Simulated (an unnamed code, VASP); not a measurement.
MgO in VASP and in the unnamed code

The input POSCAR:

```
MgO
1.0
    0.0000000000      2.0811457413      2.1154270457
    2.0811457413      0.0000000000      2.1154270457
    2.0811457413      2.0811457413      0.0000000000
Mg O
1 1
Direct
    0.0000000000      0.0000000000      0.0000000000
    0.5000000000      0.5000000000      0.5000000000
```

INCAR.step1

```
SYSTEM = MgO
PREC = Accurate
ENCUT = 920
ISMEAR = 0
SIGMA = 0.01
LREAL = .FALSE.
LASPH = .TRUE.
NELM = 120
NBANDS = 15
GGA = PE
ALGO = Normal
EDIFF = 1E-5
LWAVE = .TRUE.
LCHARG = .FALSE.
GGA_COMPAT = .FALSE.
```

Contents of INCAR.step2:

```
SYSTEM = MgO
PREC = Accurate
ENCUT = 920
EDIFF = 1E-6
ISMEAR = 0
SIGMA = 0.01
LREAL = .FALSE.
LASPH = .TRUE.
NELM = 120
ALGO = Normal
ISIF = 2
LWAVE = .FALSE.
LCHARG = .TRUE.
METAGGA = R2SCAN
LMIXTAU = .TRUE.
LELF = .TRUE.
LVHAR = .TRUE.
NBANDS = 15
ISTART = 1
GGA_COMPAT = .FALSE.
```

KPOINTS

```
Automatic mesh
0
G
  10 10 10
  0 0 0
```

Input for the unnamed code:

```yaml
crystal:
  lattice:
    - [0.0, 2.0811457413, 2.1154270457]
    - [2.0811457413, 0.0, 2.1154270457]
    - [2.0811457413, 2.0811457413, 0.0]
  atoms:
    - { symbol: Mg, position: [0.0, 0.0, 0.0] }
    - { symbol: O, position: [0.5, 0.5, 0.5] }
kpoints:
  mp_grid: { grid: [10, 10, 10] }
  band_path:
    path:
      - [0.0, 0.0, 0.0]
      - [0.5, 0.0, 0.5]
      - [0.625, 0.25, 0.625]
      - [0.375, 0.375, 0.75]
      - [0.5, 0.5, 0.5]
      - [0.5, 0.25, 0.75]
    npoints: 1
hamiltonian:
  xc: r2scan
scf:
  occupations: { method: fixed }
  n_extra_bands: 4
output:
  forces: true
  stress: true
  eigenvalues: true
```

Change from the starting cell: epitaxial_xy strain -1.0%.

Alike in both runs: task single point; functional r2SCAN; k mesh 10 × 10 × 10; no spin polarisation.

|  | VASP | unnamed code |
| --- | --- | --- |
| version | VASP 6.6.1 | unnamed code |
| potentials or method | VASP PAW PBE potentials, release 64 (Mg_sv, O) | plane waves, PAW |
| plane-wave cutoff (eV) | 920 | 500 |
| occupations | gaussian, width 0.01 eV | fixed |
| valence electrons in the cell | 16 | 16 |

|  | VASP | unnamed code | unnamed code less VASP |
| --- | --- | --- | --- |
| gap on the k mesh at the Fermi level (eV) | 5.82 | 5.80 | -0.016 |
| pressure (GPa) | 3.0 | 2.5 | -0.52 |
| traceless stress, the component that is largest in VASP (GPa) | -2.59 | -2.48 | +0.108 |

VASP's potentials were made for PBE, not for r2SCAN.

Cost of the runs:

|  | VASP | unnamed code |
| --- | --- | --- |
| wall time | not given | 1.4 s |
| run on | 1 core | 2 threads |
| processor | Intel Xeon 6975P-C (Granite Rapids) | AMD EPYC 7R13 (Zen 3) |
| launch command | `mpirun -np 1 vasp_std > vasp.out` | `dft run input.yaml --threads 2 --pin off --max-ram 20275MiB --backend cpu --events-out ev --progress --plain --runs-dir out` |

Each run was timed once on a shared host, so it is rough. A time includes anything else that the run computed. The unnamed code was a development build. These times show the scale of the cost.
